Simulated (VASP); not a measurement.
Wanted: the native input for a VASP 6.6.1 run.

| Item | Value |
| --- | --- |
| Task | single point |
| Functional | PBE |
| Potentials or basis | VASP PAW PBE potentials, release 64 (W_sv, Se) |
| Cutoff | 500 eV |
| k mesh | 6 × 6 × 6 |
| Occupations | gaussian, width 0.2 eV |
| Spin | no spin polarisation |
| Dipole correction | no |
| Further INCAR settings | ALGO = Normal; EDIFF = 1e-06; NBANDS = 24 |

The structure of W2Se lies in POSCAR:

```
W2Se
1.0
   -1.5074678941      2.1188801161      3.8765131812
    1.5074678941     -2.1188801161      3.8765131812
    1.5074678941      2.1188801161     -3.8765131812
W Se
2 1
Direct
    0.6721093152      0.6721093152      0.0000000000
    0.3278906848      0.3278906848      0.0000000000
    0.0000000000      0.0000000000      0.0000000000
```

The cell was generated, and may not be a known phase.

One way to write it, as run:

INCAR

```
SYSTEM = W2Se
PREC = Accurate
ENCUT = 500
EDIFF = 1E-6
ISMEAR = 0
SIGMA = 0.2
LREAL = .False.
LASPH = .True.
NELM = 120
ALGO = Normal
ISIF = 2
LWAVE = .False.
LCHARG = .True.
GGA = PE
LELF = .True.
LVHAR = .True.
NBANDS = 24
GGA_COMPAT = .False.
```

KPOINTS

```
regular mesh
0
Gamma
  6 6 6
  0 0 0
```

Potentials or basis: VASP PAW PBE potentials, release 64 (W_sv, Se).

The run is started by

```bash
$ cat potpaw_PBE.64/W_sv/POTCAR potpaw_PBE.64/Se/POTCAR > POTCAR
$ mpirun -np 1 vasp_std > vasp.out
```

Results of the run:

- Pressure: 0.2 GPa
- Band gap on the k mesh: zero (bands 17 and 18 overlap by 0.92 eV)

Caveat: the k points lie up to 0.37 Å⁻¹ apart, too coarse for converged energies and pressures of a metal; spin-orbit coupling is left out, which moves the levels of the heavy elements.

Wall time 82 s on 1 thread of Intel(R) Xeon(R) Processor (Emerald Rapids), with other jobs on the host, peak memory 0.23 GiB.
